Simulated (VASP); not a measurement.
# KI (Fm-3m) in VASP: notebook

Runs on KI. Level: PBEsol. Tasks: single point.

All numbers are computed with VASP 6.6.1; they aren't measurements. Logs are shortened: lines on timing, memory, paths and dates and some standing lists are left out, and cuts for length are marked.

## Step 1: The cell of the first run

Symmetry: Fm-3m, No. 225, cubic system. The conventional cell has a = 7.053 Å, b = 7.053 Å, c = 7.053 Å, α = 90.00°, β = 90.00°, γ = 90.00°. K (site symmetry m-3m) has 6 I at 3.53 Å within 4.6 Å. I (site symmetry m-3m) has 6 K at 3.53 Å within 4.6 Å.

## Step 2: Single point, PBEsol

File INCAR:

```
SYSTEM = KI
ALGO = Normal ; EDIFF = 1E-6
ENCUT = 500 ; GGA = PS
GGA_COMPAT = .FALSE. ; ISIF = 2
ISMEAR = 0 ; LASPH = .TRUE.
LCHARG = .FALSE. ; LREAL = .FALSE.
LWAVE = .FALSE. ; NBANDS = 15
NELM = 120 ; PREC = Accurate
SIGMA = 0.1
```

File KPOINTS:

```
k-points
0
G
  4 4 4
  0 0 0
```

File POSCAR:

```
KI
1.0
    0.0000000000      3.5266705450      3.5266705450
    3.5266705450      0.0000000000      3.5266705450
    3.5266705450      3.5266705450      0.0000000000
K I
1 1
Direct
    0.0000000000      0.0000000000      0.0000000000
    0.5000000000      0.5000000000      0.5000000000
```

Potentials or basis: VASP PAW PBE potentials, release 64 (K_sv, I).

Run with:

```sh
$ cat potpaw_PBE.64/K_sv/POTCAR potpaw_PBE.64/I/POTCAR > POTCAR
$ mpirun -np 1 vasp_std > vasp.out
```

OUTCAR:

```text
SYSTEM = KI
   EDIFF = 1E-6
   ENCUT = 500
   GGA = PS
   ISIF = 2
   ISMEAR = 0
   LASPH = .TRUE.
   LREAL = .FALSE.
   NELM = 120
   PREC = Accurate

 ion  position               nearest neighbor table
   1  0.000  0.000  0.000-   2 3.53   2 3.53   2 3.53   2 3.53   2 3.53   2 3.53
   2  0.500  0.500  0.500-   1 3.53   1 3.53   1 3.53   1 3.53   1 3.53   1 3.53

  LATTYP: Found a face centered cubic cell.
 ALAT       =     7.0533410900

  Lattice vectors:

 A1 = (   0.0000000000,   3.5266705450,   3.5266705450)
 A2 = (   3.5266705450,   0.0000000000,   3.5266705450)
 A3 = (   3.5266705450,   3.5266705450,   0.0000000000)

Analysis of symmetry for initial positions (statically):
=====================================================================
 Subroutine PRICEL returns:
 Original cell was already a primitive cell.

 Routine SETGRP: Setting up the symmetry group for a
 face centered cubic supercell.

 Subroutine GETGRP returns: Found 48 space group operations
 (whereof 48 operations were pure point group operations)
 out of a pool of 48 trial point group operations.

The static configuration has the point symmetry O_h .

Analysis of symmetry for dynamics (positions and initial velocities):
=====================================================================
 Subroutine PRICEL returns:
 Original cell was already a primitive cell.

 Routine SETGRP: Setting up the symmetry group for a
 face centered cubic supercell.

 Subroutine GETGRP returns: Found 48 space group operations
 (whereof 48 operations were pure point group operations)
 out of a pool of 48 trial point group operations.

The dynamic configuration has the point symmetry O_h .

 Subroutine INISYM returns: Found 48 space group operations
 (whereof 48 operations are pure point group operations),
 and found     1 'primitive' translations

----------------------------------------------------------------------------------------

                                     Primitive cell

  volume of cell :      87.7253

  direct lattice vectors                    reciprocal lattice vectors
     0.000000000  3.526670545  3.526670545    -0.141776782  0.141776782  0.141776782
     3.526670545  0.000000000  3.526670545     0.141776782 -0.141776782  0.141776782
     3.526670545  3.526670545  0.000000000     0.141776782  0.141776782 -0.141776782

  length of vectors
     4.987465315  4.987465315  4.987465315     0.245564589  0.245564589  0.245564589

  position of ions in fractional coordinates (direct lattice)
     0.000000000  0.000000000  0.000000000
     0.500000000  0.500000000  0.500000000

  ion indices of the primitive-cell ions
   primitive index   ion index
                 1           1
                 2           2

----------------------------------------------------------------------------------------

 KPOINTS: k-points

Automatic generation of k-mesh.
 Grid dimensions read from file:
 generate k-points for:    4    4    4

 Generating k-lattice:

  Cartesian coordinates                     Fractional coordinates (reciprocal lattice)
    -0.035444195  0.035444195  0.035444195     0.250000000  0.000000000  0.000000000
     0.035444195 -0.035444195  0.035444195     0.000000000  0.250000000  0.000000000
     0.035444195  0.035444195 -0.035444195     0.000000000  0.000000000  0.250000000

  Length of vectors
     0.061391147  0.061391147  0.061391147

  Shift w.r.t. Gamma in fractional coordinates (k-lattice)
     0.000000000  0.000000000  0.000000000

 Subroutine IBZKPT returns following result:
 ===========================================

 Found      8 irreducible k-points:

 Following reciprocal coordinates:
            Coordinates               Weight
  0.000000  0.000000  0.000000      1.000000
  0.250000  0.000000  0.000000      8.000000
  0.500000  0.000000  0.000000      4.000000
  0.250000  0.250000  0.000000      6.000000
  0.500000  0.250000  0.000000     24.000000
 -0.250000  0.250000  0.000000     12.000000
  0.500000  0.500000  0.000000      3.000000
 -0.250000  0.500000  0.250000      6.000000
   k-points           NKPTS =      8   k-points in BZ     NKDIM =      8   number of bands    NBANDS=     15
   number of dos      NEDOS =    301   number of ions     NIONS =      2
   total plane-waves  NPLWV =  46656
   dimension x,y,z NGX =    36 NGY =   36 NGZ =   36
   dimension x,y,z NGXF=    72 NGYF=   72 NGZF=   72
   ions per type =               1   1
   NGX,Y,Z   is equivalent  to a cutoff of  12.00, 12.00, 12.00 a.u.
   NGXF,Y,Z  is equivalent  to a cutoff of  24.00, 24.00, 24.00 a.u.
 SYSTEM =  KI
   PREC   = accura    normal or accurate (medium, high low for compatibility)
   ISTART =      0    job   : 0-new  1-cont  2-samecut
   ICHARG =      2    charge: 1-file 2-atom 10-const
   ISPIN  =      1    spin polarized calculation?
   LNONCOLLINEAR =      F non collinear calculations
   LSORBIT =      F    spin-orbit coupling
   LASPH  =      T    aspherical Exc in radial PAW
   ENCUT  =  500.0 eV  36.75 Ry    6.06 a.u.   9.09  9.09  9.09*2*pi/ulx,y,z
   NELM   =    120;   NELMIN=  2; NELMDL= -5     # of ELM steps
   EDIFF  = 0.1E-05   stopping-criterion for ELM
   LREAL  =      F    real-space projection
   EDIFFG = 0.1E-04   stopping-criterion for IOM
   NSW    =      0    number of steps for IOM
   IBRION =     -1    ionic relax: 0-MD 1-quasi-New 2-CG
   NFREE  =      0    steps in history (QN), initial steepest desc. (CG)
   ISIF   =      2    stress and relaxation
   ISYM   =      2    0-nonsym 1-usesym 2-fastsym
   POTIM  = 0.5000    time-step for ionic-motion
   TEBEG  =    0.0;   TEEND  =   0.0 temperature during run
   PSTRESS=    0.0 pullay stress
   NELECT =      16.0000    total number of electrons
   NUPDOWN=      -1.0000    fix difference up-down
   EMIN   =  10.00;   EMAX   =-10.00  energy-range for DOS
   EFERMI =   0.00;   METHOD = LEGACY
   ISMEAR =     0;   SIGMA  =   0.10  broadening in eV -4-tet -1-fermi 0-gaus
   EFERMI_NEDOS =   21; number of points for ismear=-14 and -15
   IALGO  =     38    algorithm
   IMIX   =      4    mixing-type and parameters
     AMIX     =   0.40;   BMIX     =  1.00
     AMIX_MAG =   1.60;   BMIX_MAG =  1.00
  volume/ion in A,a.u.               =      43.86       296.00
  Fermi-wavevector in a.u.,A,eV,Ry     =   0.928410  1.754441 11.727482  0.861946
  Thomas-Fermi vector in A             =   2.054584
   LORBIT       =      0    0 simple, 1 ext, 2 COOP (PROOUT), +10 PAW based schemes
   GGA     = PS    functional components
   LHFCALC =     F    Hartree Fock is set to
   AEXX    =    0.0000 exact exchange contribution
   IVDW    =     0    specifies the selected vdW correction
   LEPSILON=     F    determine dielectric tensor
   LRPA    =     F    only Hartree local field effects (RPA)
 non-spin polarized calculation
 Gauss-broadening in eV      SIGMA  =   0.10
  energy-cutoff  :      500.00
  volume of cell :       87.73
 maximum number of plane-waves:      2252
   NGX = 19   NGY = 19   NGZ = 19

 number of electron      15.9999999 magnetization

 Free energy of the ion-electron system (eV)
  ---------------------------------------------------
  ext. energy  EPLUGINS =         0.00000000
  ---------------------------------------------------
  free energy    TOTEN  =        -5.81418350 eV

  energy without entropy =       -5.81418350  energy(sigma->0) =       -5.81418350

 E-fermi :  -0.0189     XC(G=0):  -7.3630

 val. band max:       -0.4808787438   @ k =   0.0000   0.0000   0.0000
 cond. band min:       3.3428727499   @ k =   0.0000   0.0000   0.0000
 fundamental gap:      3.8237514937
 Fermi energy:        -0.0188657403

 k-point     1 :       0.0000    0.0000    0.0000
  band No.  band energies     occupation
      1     -28.8003      2.00000
      2     -12.3531      2.00000
      3     -12.3531      2.00000
      4     -12.3531      2.00000
      5     -11.0257      2.00000
      6      -0.4809      2.00000
      7      -0.4809      2.00000
      8      -0.4809      2.00000
      9       3.3429      0.00000
     10       5.9438      0.00000
     11       5.9438      0.00000
     12       5.9438      0.00000
     13       6.6876      0.00000
     14       6.6876      0.00000
     15       9.1275      0.00000

 k-point     2 :       0.2500    0.0000    0.0000
  band No.  band energies     occupation
      1     -28.7992      2.00000
      2     -12.4431      2.00000
      3     -12.3544      2.00000
      4     -12.3544      2.00000
      5     -10.8701      2.00000
      6      -1.2692      2.00000
      7      -0.6631      2.00000
      8      -0.6631      2.00000
      9       4.4525      0.00000
     10       5.9989      0.00000
     11       6.5598      0.00000
     12       6.5598      0.00000
     13       7.3914      0.00000
     14       7.3914      0.00000
     15       9.7861      0.00000

 k-point     3 :       0.5000    0.0000    0.0000
  band No.  band energies     occupation
      1     -28.7980      2.00000
      2     -12.5192      2.00000
      3     -12.3556      2.00000
      4     -12.3556      2.00000
      5     -10.7256      2.00000
      6      -1.8431      2.00000
      7      -0.8280      2.00000
      8      -0.8280      2.00000
      9       4.9071      0.00000
     10       7.1423      0.00000
     11       7.5944      0.00000
     12       7.5944      0.00000
     13       8.1920      0.00000
     14       8.1920      0.00000
     15       8.8090      0.00000
[... 55 lines left out ...]
 k-point     7 :       0.5000    0.5000    0.0000
  band No.  band energies     occupation
      1     -28.7973      2.00000
      2     -12.4017      2.00000
      3     -12.3727      2.00000
      4     -12.3727      2.00000
      5     -10.8787      2.00000
      6      -1.5091      2.00000
      7      -0.8575      2.00000
      8      -0.8575      2.00000
      9       4.3355      0.00000
     10       5.2031      0.00000
     11       7.5954      0.00000
     12       8.1948      0.00000
     13       8.2095      0.00000
     14       9.1433      0.00000
     15       9.1433      0.00000

 k-point     8 :      -0.2500    0.5000    0.2500
  band No.  band energies     occupation
      1     -28.7973      2.00000
      2     -12.4109      2.00000
      3     -12.3871      2.00000
      4     -12.3871      2.00000
      5     -10.8128      2.00000
      6      -1.2318      2.00000
      7      -1.2318      2.00000
      8      -1.0993      2.00000
      9       5.8839      0.00000
     10       5.8839      0.00000
     11       6.0948      0.00000
     12       7.6352      0.00000
     13       8.3121      0.00000
     14       9.1767      0.00000
     15       9.5428      0.00000

------------------------ aborting loop because EDIFF is reached ----------------------------------------

  FORCE on cell =-STRESS in cart. coord.  units (eV):
  Direction    XX          YY          ZZ          XY          YZ          ZX
  --------------------------------------------------------------------------------------
  -------------------------------------------------------------------------------------
  Total       -0.0975177     -0.0975177     -0.0975177     -0.0000000      0.0000000      0.0000000
  in kB       -1.7810216     -1.7810216     -1.7810216     -0.0000000      0.0000000      0.0000000
  external PRESSURE =      -1.7810216 kB  Pullay stress =       0.0000000 kB

 VOLUME and BASIS-vectors are now :
 -----------------------------------------------------------------------------
  energy-cutoff  :      500.00
  volume of cell :       87.73
      direct lattice vectors                 reciprocal lattice vectors
     0.000000000  3.526670545  3.526670545    -0.141776782  0.141776782  0.141776782
     3.526670545  0.000000000  3.526670545     0.141776782 -0.141776782  0.141776782
     3.526670545  3.526670545  0.000000000     0.141776782  0.141776782 -0.141776782

 POSITION                                       TOTAL-FORCE (eV/Angst)
 -----------------------------------------------------------------------------------
      0.00000      0.00000      0.00000         0.000000      0.000000      0.000000
      3.52667      3.52667      3.52667         0.000000      0.000000      0.000000
 -----------------------------------------------------------------------------------
    total drift:                                0.000000      0.000000      0.000000

  FREE ENERGIE OF THE ION-ELECTRON SYSTEM (eV)
  ---------------------------------------------------
  free  energy   TOTEN  =        -5.8141834959 eV

  energy  without entropy=       -5.8141834959  energy(sigma->0) =       -5.81418350
```

Wall time 16 s (1 thread of Intel Xeon 8259CL, shared host); peak memory 0.2 GiB.

Results:

| Property | Result |
| --- | --- |
| Free energy | -5.8142 eV |
| Pressure | -0.2 GPa |
| Band gap on the k mesh | 3.82 eV |

Levels at points of the mesh, in eV from the valence-band top:
```tsv
k point	band 5	band 6	band 7	band 8	band 9	band 10	band 11	band 12
(0.00, 0.00, 0.00)	-10.54	0.00	0.00	0.00	3.82	6.42	6.42	6.42
(0.50, 0.00, 0.00)	-10.24	-1.36	-0.35	-0.35	5.39	7.62	8.08	8.08
(0.50, 0.50, 0.00)	-10.40	-1.03	-0.38	-0.38	4.82	5.68	8.08	8.68
```

Caveat: the PAW data sets were made with another functional, which shifts forces and pressure a little; spin-orbit coupling is left out, which moves the levels of the heavy elements.

## Step 3: Single point, PBEsol

This run uses another cell than the first one, of 42.98 Å³/atom.

File INCAR:

```
SYSTEM = KI
PREC = Accurate
ENCUT = 500
EDIFF = 1E-6
ISMEAR = 0
SIGMA = 0.02
LREAL = .False.
LASPH = .True.
NELM = 120
ALGO = Normal
ISIF = 2
LWAVE = .False.
LCHARG = .False.
GGA = PS
NBANDS = 15
GGA_COMPAT = .False.
```

File KPOINTS:

```
regular mesh
0
Gamma
  6 6 6
  0 0 0
```

File POSCAR:

```
KI
1.0
    0.0000000000      3.5028764981      3.5028764981
    3.5028764981      0.0000000000      3.5028764981
    3.5028764981      3.5028764981      0.0000000000
K I
1 1
Direct
    0.0000000000      0.0000000000      0.0000000000
    0.5000000000      0.5000000000      0.5000000000
```

Potentials or basis: VASP PAW PBE potentials, release 64 (K_sv, I).

Run with:

```sh
$ cat potpaw_PBE.64/K_sv/POTCAR potpaw_PBE.64/I/POTCAR > POTCAR
$ mpirun -np 1 vasp_std > vasp.out
```

It took 20 s on 1 thread of Intel Xeon 8259CL, shared host; peak memory 0.21 GiB.

The run converged. Its results:

- Free energy: -5.8159 eV
- Pressure: 0.1 GPa
- Band gap on the k mesh: 3.87 eV

Levels at points of the mesh, in eV from the valence-band top:
```csv
k point,band 4,band 5,band 6,band 7,band 8,band 9,band 10,band 11,band 12,band 13
"(0.00, 0.00, 0.00)",-11.84,-10.58,0.00,0.00,0.00,3.87,6.41,6.41,6.41,7.17
"(0.50, 0.00, 0.00)",-11.84,-10.25,-1.41,-0.37,-0.37,5.41,7.68,8.12,8.12,8.71
"(0.50, 0.50, 0.00)",-11.86,-10.42,-1.06,-0.39,-0.39,4.78,5.73,8.10,8.76,8.77
```

Caveat: the PAW data sets were made with another functional, which shifts forces and pressure a little; spin-orbit coupling is left out, which moves the levels of the heavy elements.
